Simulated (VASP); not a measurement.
# N in VASP: further runs

N is run at these levels: HSE06, PBE0; tasks: single point.

Everything below comes from runs of VASP 6.6.1. Logs are shortened: lines on timing, memory, paths and dates and some standing lists are left out, and cuts for length are marked.

## (1) The cell of the first run

The typed cell holds 4 atoms: a = 5.893 Å, b = 5.893 Å, c = 5.893 Å, α = 90.00°, β = 90.00°, γ = 90.00°.

## (2) Single point, HSE06, collinear spin, ferromagnetic start

Contents of POSCAR:

```
N
1.0
    5.8932655369      0.0000000000      0.0000000000
    0.0000000000      5.8932655369      0.0000000000
    0.0000000000      0.0000000000      5.8932655369
N
4
Direct
    0.0000132689      0.0000132689      0.0000132689
    0.4999867311      0.9999867311      0.5000132689
    0.5000132689      0.4999867311      0.9999867311
    0.9999867311      0.5000132689      0.4999867311
```

Contents of INCAR.step1:

```
ALGO = Normal
EDIFF = 1E-5
ENCUT = 520
GGA = PE
ISIF = 2
ISMEAR = 0
ISPIN = 2
KPAR = 4
LASPH = True
LORBIT = 11
LREAL = False
LWAVE = True
MAGMOM = 3.24 3.24 3.24 3.24
NBANDS = 22
NELM = 150
PREC = Accurate
SIGMA = 0.02
```

Contents of INCAR.step2:

```
ALGO = Normal
EDIFF = 1E-6
ENCUT = 520
GGA = PE
HFSCREEN = 0.2079
ISIF = 2
ISMEAR = 0
ISPIN = 2
ISTART = 1
KPAR = 4
LASPH = True
LCHARG = True
LHFCALC = True
LORBIT = 11
LREAL = False
LVHAR = True
LWAVE = False
MAGMOM = 3.24 3.24 3.24 3.24
NBANDS = 22
NELM = 150
PREC = Accurate
PRECFOCK = Normal
SIGMA = 0.02
```

Contents of KPOINTS:

```
k-points
0
Gamma
  4 4 4
```

Potentials or basis: VASP PAW PBE potentials, release 64 (N).

The run is started by

```console
$ cat potpaw_PBE.64/N/POTCAR > POTCAR
$ cp INCAR.step1 INCAR
$ mpirun -np 4 vasp_std > vasp.out
$ cp INCAR.step2 INCAR
$ mpirun -np 4 vasp_std > vasp.out
```

OUTCAR:

```text
EDIFF = 1E-6
   ENCUT = 520
   GGA = PE
   HFSCREEN = 0.2079
   ISIF = 2
   ISMEAR = 0
   ISPIN = 2
   ISTART = 1
   LASPH = True
   LHFCALC = True
   LORBIT = 11
   LREAL = False
   NELM = 150
   PREC = Accurate
   PRECFOCK = Normal

 ion  position               nearest neighbor table
   1  0.000  0.000  0.000-
   2  0.500  1.000  0.500-
   3  0.500  0.500  1.000-
   4  1.000  0.500  0.500-

  LATTYP: Found a simple cubic cell.
 ALAT       =     5.8932655369

  Lattice vectors:

 A1 = (   5.8932655369,   0.0000000000,   0.0000000000)
 A2 = (   0.0000000000,   5.8932655369,   0.0000000000)
 A3 = (   0.0000000000,   0.0000000000,   5.8932655369)

Analysis of symmetry for initial positions (statically):
=====================================================================
 Subroutine PRICEL returns:
 Original cell was already a primitive cell.

 Routine SETGRP: Setting up the symmetry group for a
 simple cubic supercell.

 Subroutine GETGRP returns: Found 12 space group operations
 (whereof  3 operations were pure point group operations)
 out of a pool of 48 trial point group operations.

The static configuration has the point symmetry C_3 .
 The point group associated with its full space group is T   .

Analysis of symmetry for dynamics (positions and initial velocities):
=====================================================================
 Subroutine PRICEL returns:
 Original cell was already a primitive cell.

 Routine SETGRP: Setting up the symmetry group for a
 simple cubic supercell.

 Subroutine GETGRP returns: Found 12 space group operations
 (whereof  3 operations were pure point group operations)
 out of a pool of 48 trial point group operations.

The dynamic configuration has the point symmetry C_3 .
 The point group associated with its full space group is T   .

Analysis of structural, dynamic, and magnetic symmetry:
=====================================================================
 Subroutine PRICEL returns:
 Original cell was already a primitive cell.

 Routine SETGRP: Setting up the symmetry group for a
 simple cubic supercell.

 Subroutine GETGRP returns: Found 12 space group operations
 (whereof  3 operations were pure point group operations)
 out of a pool of 48 trial point group operations.
[... 122 lines left out ...]
   NKREDY  =     1    reduce k-point grid by
   NKREDZ  =     1    reduce k-point grid by
   AEXX    =    0.2500 exact exchange contribution
   HFSCREEN=    0.2079 screening length (either q_TF or 0.3 A-1)
   HFSCREENC=   0.2079 screening length for correlation (either q_TF or 0.3 A-1)
   ENCUTFOCK=  -1.0 apply spherical cutoff to Coloumb kernel
   IVDW    =     0    specifies the selected vdW correction
   LEPSILON=     F    determine dielectric tensor
   LRPA    =     F    only Hartree local field effects (RPA)
 spin polarized calculation
 Gauss-broadening in eV      SIGMA  =   0.02
  energy-cutoff  :      520.00
  volume of cell :      204.68
 maximum number of plane-waves:      5552
 NGX is ok and might be reduce to    48

 number of electron      20.0000000 magnetization      12.0000000

 Free energy of the ion-electron system (eV)
  ---------------------------------------------------
  ext. energy  EPLUGINS =         0.00000000
  ---------------------------------------------------
  free energy    TOTEN  =       -21.79579560 eV

  energy without entropy =      -21.79579560  energy(sigma->0) =      -21.79579560

 E-fermi :  -7.8575     XC(G=0):  -3.7515

 val. band max:       -7.9893750002   @ k =   0.0000   0.0000   0.0000
 cond. band min:      -2.0253859191   @ k =   0.5000   0.5000   0.5000
 fundamental gap:      5.9639890811
 Fermi energy:        -7.8574738101

 spin component 1

 k-point     1 :       0.0000    0.0000    0.0000
  band No.  band energies     occupation
      1     -21.0075      1.00000
      2     -20.9024      1.00000
      3     -20.9024      1.00000
      4     -20.9024      1.00000
      5      -8.4563      1.00000
      6      -8.4563      1.00000
[... 264 lines left out ...]
     21       3.9792      0.00000
     22       3.9792      0.00000
 Fermi energy:        -7.8574738101

 spin component 2

 k-point     1 :       0.0000    0.0000    0.0000
  band No.  band energies     occupation
      1     -14.9690      1.00000
      2     -14.7711      1.00000
      3     -14.7711      1.00000
      4     -14.7711      1.00000
      5      -1.8281      0.00000
      6      -1.8281      0.00000
[... 264 lines left out ...]
     21       6.0202      0.00000
     22       6.0202      0.00000

------------------------ aborting loop because EDIFF is reached ----------------------------------------

  FORCE on cell =-STRESS in cart. coord.  units (eV):
  Direction    XX          YY          ZZ          XY          YZ          ZX
  --------------------------------------------------------------------------------------
  -------------------------------------------------------------------------------------
  Total       -0.0353586     -0.0353586     -0.0353586      0.0000000      0.0000000     -0.0000000
  in kB       -0.2767817     -0.2767817     -0.2767817      0.0000000      0.0000000     -0.0000000
  external PRESSURE =      -0.2767817 kB  Pullay stress =       0.0000000 kB

 VOLUME and BASIS-vectors are now :
 -----------------------------------------------------------------------------
  energy-cutoff  :      520.00
  volume of cell :      204.68
      direct lattice vectors                 reciprocal lattice vectors
     5.893265537  0.000000000  0.000000000     0.169685210  0.000000000  0.000000000
     0.000000000  5.893265537  0.000000000     0.000000000  0.169685210  0.000000000
     0.000000000  0.000000000  5.893265537     0.000000000  0.000000000  0.169685210

 POSITION                                       TOTAL-FORCE (eV/Angst)
 -----------------------------------------------------------------------------------
      0.00008      0.00008      0.00008         0.000004      0.000004      0.000004
      2.94655      5.89319      2.94671        -0.000004     -0.000004      0.000004
      2.94671      2.94655      5.89319         0.000004     -0.000004     -0.000004
      5.89319      2.94671      2.94655        -0.000004      0.000004     -0.000004
 -----------------------------------------------------------------------------------
    total drift:                               -0.000000     -0.000000      0.000000

  FREE ENERGIE OF THE ION-ELECTRON SYSTEM (eV)
  ---------------------------------------------------
  free  energy   TOTEN  =       -21.7957955963 eV

  energy  without entropy=      -21.7957955963  energy(sigma->0) =      -21.79579560

 total charge

# of ion       s       p       d       tot
------------------------------------------
    1        1.370   1.919   0.000   3.289
    2        1.370   1.919   0.000   3.289
    3        1.370   1.919   0.000   3.289
    4        1.370   1.919   0.000   3.289
--------------------------------------------------
tot          5.480   7.677   0.000  13.156

 magnetization (x)

# of ion       s       p       d       tot
------------------------------------------
    1        0.041   1.919   0.000   1.961
    2        0.041   1.919   0.000   1.961
    3        0.041   1.919   0.000   1.961
    4        0.041   1.919   0.000   1.961
--------------------------------------------------
tot          0.165   7.677   0.000   7.842
```

Run time: 14 min. Hardware: 4 MPI ranks of Intel Xeon 6975P-C (Granite Rapids), shared host; peak memory 0.57 GiB.

What came out:

```yaml
Free_energy: -21.7958 eV
Pressure: 0.0 GPa
Band_gap_on_the_k_mesh: 5.96 eV
Net_moment: 12.00 μB per cell
Site_moments: N +1.96 μB
Valence_electrons_inside_the_program's_atomic_spheres: N 3.29
```

Caveat: the nearest neighbours stand farther apart than a usual bond; the PAW data sets were made with another functional, which shifts forces and pressure a little. A k mesh can miss the band edges.

## (3) Single point, PBE0, collinear spin, ferromagnetic start

POSCAR is that of step 2.

Contents of INCAR.step1:

```
PREC     = Accurate       # precision mode
ENCUT    = 520            # plane-wave cutoff, eV
EDIFF    = 1E-5           # SCF threshold, eV
ISMEAR   = 0              # smearing method
SIGMA    = 0.02           # smearing width, eV
LREAL    = F              # projectors in reciprocal space
LASPH    = T              # aspherical terms in the spheres
NELM     = 150            # most SCF steps
ALGO     = Normal         # electronic algorithm
ISIF     = 2              # what is computed and relaxed
LWAVE    = T              # write WAVECAR
LCHARG   = F              # write CHGCAR
ISPIN    = 2              # spin polarisation
MAGMOM   = 3.24 3.24 3.24 3.24 # initial moments
LORBIT   = 11             # projections on sites
NBANDS   = 22             # bands
GGA      = PE             # functional
KPAR     = 4
```

Contents of INCAR.step2:

```
PREC     = Accurate       # precision mode
ENCUT    = 520            # plane-wave cutoff, eV
EDIFF    = 1E-6           # SCF threshold, eV
ISMEAR   = 0              # smearing method
SIGMA    = 0.02           # smearing width, eV
LREAL    = F              # projectors in reciprocal space
LASPH    = T              # aspherical terms in the spheres
NELM     = 150            # most SCF steps
ALGO     = Normal         # electronic algorithm
ISIF     = 2              # what is computed and relaxed
LWAVE    = F              # write WAVECAR
LCHARG   = F              # write CHGCAR
ISPIN    = 2              # spin polarisation
MAGMOM   = 3.24 3.24 3.24 3.24 # initial moments
LORBIT   = 11             # projections on sites
GGA      = PE             # functional
LHFCALC  = T              # exact exchange
AEXX     = 0.25           # exact-exchange fraction
PRECFOCK = Normal       
NBANDS   = 22             # bands
ISTART   = 1            
KPAR     = 4
```

Contents of KPOINTS:

```
Automatic mesh
0
Gamma
  4 4 4
```

Potentials or basis: VASP PAW PBE potentials, release 64 (N).

The run is started by

```console
$ cat potpaw_PBE.64/N/POTCAR > POTCAR
$ cp INCAR.step1 INCAR
$ mpirun -np 4 vasp_std > vasp.out
$ cp INCAR.step2 INCAR
$ mpirun -np 4 vasp_std > vasp.out
```

OUTCAR:

```text
PREC = Accurate
   ENCUT = 520
   EDIFF = 1E-6
   ISMEAR = 0
   LREAL = F
   LASPH = T
   NELM = 150
   ISIF = 2
   ISPIN = 2
   LORBIT = 11
   GGA = PE
   LHFCALC = T
   AEXX = 0.25
   PRECFOCK = Normal
   ISTART = 1

 ion  position               nearest neighbor table
   1  0.000  0.000  0.000-
   2  0.500  1.000  0.500-
   3  0.500  0.500  1.000-
   4  1.000  0.500  0.500-

  LATTYP: Found a simple cubic cell.
 ALAT       =     5.8932655369

  Lattice vectors:

 A1 = (   5.8932655369,   0.0000000000,   0.0000000000)
 A2 = (   0.0000000000,   5.8932655369,   0.0000000000)
 A3 = (   0.0000000000,   0.0000000000,   5.8932655369)

Analysis of symmetry for initial positions (statically):
[... 482 lines left out ...]
      5      -1.4331      0.00000
      6      -1.4331      0.00000
[... 264 lines left out ...]
     21       6.3811      0.00000
     22       6.3811      0.00000

------------------------ aborting loop because EDIFF is reached ----------------------------------------

  FORCE on cell =-STRESS in cart. coord.  units (eV):
  Direction    XX          YY          ZZ          XY          YZ          ZX
  --------------------------------------------------------------------------------------
  -------------------------------------------------------------------------------------
  Total       -0.0338451     -0.0338451     -0.0338451     -0.0000000      0.0000000      0.0000000
  in kB       -0.2649344     -0.2649344     -0.2649344     -0.0000000      0.0000000      0.0000000
  external PRESSURE =      -0.2649344 kB  Pullay stress =       0.0000000 kB

 VOLUME and BASIS-vectors are now :
 -----------------------------------------------------------------------------
  energy-cutoff  :      520.00
  volume of cell :      204.68
      direct lattice vectors                 reciprocal lattice vectors
     5.893265537  0.000000000  0.000000000     0.169685210  0.000000000  0.000000000
     0.000000000  5.893265537  0.000000000     0.000000000  0.169685210  0.000000000
     0.000000000  0.000000000  5.893265537     0.000000000  0.000000000  0.169685210

 POSITION                                       TOTAL-FORCE (eV/Angst)
 -----------------------------------------------------------------------------------
      0.00008      0.00008      0.00008        -0.000002     -0.000002     -0.000002
      2.94655      5.89319      2.94671         0.000002      0.000002     -0.000002
      2.94671      2.94655      5.89319        -0.000002      0.000002      0.000002
      5.89319      2.94671      2.94655         0.000002     -0.000002      0.000002
 -----------------------------------------------------------------------------------
    total drift:                               -0.000000     -0.000000      0.000000

  FREE ENERGIE OF THE ION-ELECTRON SYSTEM (eV)
  ---------------------------------------------------
  free  energy   TOTEN  =       -24.2593134379 eV

  energy  without entropy=      -24.2593134379  energy(sigma->0) =      -24.25931344

 total charge

# of ion       s       p       d       tot
------------------------------------------
    1        1.370   1.919   0.000   3.289
    2        1.370   1.919   0.000   3.289
    3        1.370   1.919   0.000   3.289
    4        1.370   1.919   0.000   3.289
--------------------------------------------------
tot          5.480   7.675   0.000  13.156

 magnetization (x)

# of ion       s       p       d       tot
------------------------------------------
    1        0.042   1.919   0.000   1.961
    2        0.042   1.919   0.000   1.961
    3        0.042   1.919   0.000   1.961
    4        0.042   1.919   0.000   1.961
--------------------------------------------------
tot          0.167   7.675   0.000   7.842
```

OUTCAR.step1:

```text
PREC = Accurate
   ENCUT = 520
   EDIFF = 1E-5
   ISMEAR = 0
   LREAL = F
   LASPH = T
   NELM = 150
[... 802 lines left out ...]
    1        1.363   1.908   0.000   3.272
    2        1.363   1.908   0.000   3.272
    3        1.363   1.908   0.000   3.272
    4        1.363   1.908   0.000   3.272
--------------------------------------------------
tot          5.454   7.634   0.000  13.088

 magnetization (x)

# of ion       s       p       d       tot
------------------------------------------
    1        0.040   1.908   0.000   1.948
    2        0.040   1.908   0.000   1.948
    3        0.040   1.908   0.000   1.948
    4        0.040   1.908   0.000   1.948
--------------------------------------------------
tot          0.159   7.634   0.000   7.793
```

OSZICAR.step1:

```text
N       E                     dE             d eps       ncg     rms          rms(c)
DAV:   1     0.107252584820E+03    0.10725E+03   -0.72889E+03   968   0.690E+02
DAV:   2     0.360261355048E+01   -0.10365E+03   -0.89060E+02  1472   0.136E+02
DAV:   3    -0.120123801322E+02   -0.15615E+02   -0.15523E+02  1148   0.537E+01
DAV:   4    -0.122889100311E+02   -0.27653E+00   -0.27638E+00  1094   0.883E+00
DAV:   5    -0.122929602863E+02   -0.40503E-02   -0.40496E-02  1176   0.928E-01    0.301E+00
DAV:   6    -0.123181154471E+02   -0.25155E-01   -0.29313E-01   996   0.268E+00    0.127E+00
DAV:   7    -0.124974029497E+02   -0.17929E+00   -0.11305E-01   976   0.218E+00    0.461E-01
DAV:   8    -0.125254973610E+02   -0.28094E-01   -0.10106E-02   984   0.614E-01    0.178E-01
DAV:   9    -0.125257289366E+02   -0.23158E-03   -0.10795E-03  1004   0.241E-01    0.109E-01
DAV:  10    -0.125257436875E+02   -0.14751E-04   -0.87001E-04   968   0.199E-01    0.302E-02
DAV:  11    -0.125259036238E+02   -0.15994E-03   -0.18965E-04   968   0.745E-02    0.135E-02
DAV:  12    -0.125258994919E+02    0.41319E-05   -0.84490E-06   986   0.165E-02
   1 F= -.12525899E+02 E0= -.12525899E+02  d E =-.119335E-24  mag=    11.9999
```

Wall time 16 min (4 MPI ranks of Intel Xeon 6975P-C (Granite Rapids), shared host); peak memory 0.48 GiB.

Results:

- Free energy: -24.2593 eV
- Pressure: 0.0 GPa
- Band gap on the k mesh: 6.77 eV
- Net moment: 12.00 μB per cell
- Site moments: N +1.96 μB
- Valence electrons inside the program's atomic spheres: N 3.29

Caveat: the nearest neighbours stand farther apart than a usual bond; the PAW data sets were made with another functional, which shifts forces and pressure a little. A k mesh can miss the band edges.
